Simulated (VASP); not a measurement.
Cd, 2 atoms in the cell. Symmetry: P6_3/mmc, No. 194, hexagonal system. Conventional cell: a = 2.979 Å, b = 2.979 Å, c = 5.618 Å, α = 90.00°, β = 90.00°, γ = 120.00°. Cd (site symmetry -6m2) has 12 Cd at 2.98 to 3.29 Å within 3.9 Å. 

```yaml
Program: VASP 6.6.1
Task: single point
Functional: r2SCAN
Potentials_or_basis: VASP PAW PBE potentials, release 64 (Cd)
Cutoff: 550 eV
k_mesh: 9 × 9 × 4
Occupations: methfessel-paxton, width 0.1 eV
Spin: no spin polarisation
Dipole_correction: no
Further_INCAR_settings: ALGO = Normal; EDIFF = 1e-06; NBANDS = 19
```

Potentials or basis: VASP PAW PBE potentials, release 64 (Cd).

Command:

```console
$ cat potpaw_PBE.64/Cd/POTCAR > POTCAR
$ cp INCAR.step1 INCAR
$ mpirun -np 1 vasp_std > vasp.out
$ cp INCAR.step2 INCAR
$ mpirun -np 1 vasp_std > vasp.out
```

Hardware: 1 thread of Intel(R) Xeon(R) Processor (Emerald Rapids), with other jobs on the host.

**Question.** How long does it take, and how much memory?

**Answer.** Run time: 2.5 min on 1 thread of Intel(R) Xeon(R) Processor (Emerald Rapids) (shared host), peak memory 0.18 GiB. Counts: k points 36.
